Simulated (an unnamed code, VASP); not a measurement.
# CaF2: VASP beside the unnamed code

INCAR

```
SYSTEM = CaF2
PREC = Accurate ; ENCUT = 600
EDIFF = 1E-6 ; ISMEAR = 0
SIGMA = 0.05 ; LREAL = .FALSE.
LASPH = .TRUE. ; NELM = 120
ALGO = Normal ; ISIF = 2
LWAVE = .FALSE. ; LCHARG = .FALSE.
NBANDS = 33 ; GGA_COMPAT = .FALSE.
```

KPOINTS

```
regular mesh
0
G
  8 6 4
  0 0 0
```

Contents of POSCAR:

```
CaF2
1.0
    3.3909897755      0.0000000000      0.0000000000
    0.0000000000      4.0454036265      0.0000000000
    0.0000000000      0.0000000000      5.7751487383
Ca F
2 4
Direct
    0.0000000000      0.1441556537      0.7022026227
    0.0000000000      0.8558443463      0.2022026227
    0.5643553925      0.1217224981      0.9511610824
    0.0000000000      0.6329898255      0.8510091619
    0.0000000000      0.3670101745      0.3510091619
    0.5000000000      0.9085965049      0.4797882154
```

Input for the unnamed code:

```yaml
crystal:
  lattice:
    - [3.3909897755, 0.0, 0.0]
    - [0.0, 4.0454036265, 0.0]
    - [0.0, 0.0, 5.7751487383]
  atoms:
    - { symbol: Ca, position: [0.0, 0.1441556537, 0.7022026227] }
    - { symbol: Ca, position: [0.0, 0.8558443463, 0.2022026227] }
    - { symbol: F, position: [0.5643553925, 0.1217224981, 0.9511610824] }
    - { symbol: F, position: [0.0, 0.6329898255, 0.8510091619] }
    - { symbol: F, position: [0.0, 0.3670101745, 0.3510091619] }
    - { symbol: F, position: [0.5, 0.9085965049, 0.4797882154] }
basis:
  ecutwfc: 420
kpoints:
  mp_grid: { grid: [8, 6, 4] }
hamiltonian:
  xc: lda
scf:
  occupations: { method: gaussian, width: 0.05 }
output:
  forces: true
  stress: true
  eigenvalues: true
```

Alike in both runs: task single point; functional LDA; k mesh 8 × 6 × 4; occupations gaussian, width 0.05 eV; no spin polarisation.

```csv
,VASP,unnamed code
version,VASP 6.6.1,unnamed code
potentials or method,"VASP PAW LDA potentials, release 64 (Ca_sv, F)","scalar-relativistic, plane waves, PAW"
plane-wave cutoff (eV),600,420
valence electrons in the cell,48,48
```

VASP gave:

- gap on the k mesh at the Fermi level (eV): 6.10
- least direct gap on the mesh (eV): 6.40
- pressure (GPa): 2.2
- traceless stress, the component that is largest in VASP (GPa): -2.83
- rms of the force components (eV/Å): 0.581

Question: Which values does the unnamed code return?

Answer: gap on the k mesh at the Fermi level (eV): 6.12; least direct gap on the mesh (eV): 6.42; pressure (GPa): 1.7; traceless stress, the component that is largest in VASP (GPa): -2.71; rms of the force components (eV/Å): 0.554.

LDA's correlation is that of Perdew and Zunger in VASP and of Perdew and Wang (1992) in the unnamed code. Atom by atom the forces differ by 0.030 eV/Å (rms over components).

How long it took:

- unnamed code: 36 s of wall time on 1 thread of an Intel Xeon at 2.5 GHz (Skylake/Cascade Lake), started by `dft run input.yaml --threads 1 --pin off --max-ram 2560MiB --backend cpu --events-out ev --progress --plain --runs-dir out`.

Each run was timed once on a shared host, so it is rough. A run may also have computed things that aren't shown. The unnamed code was a development build.
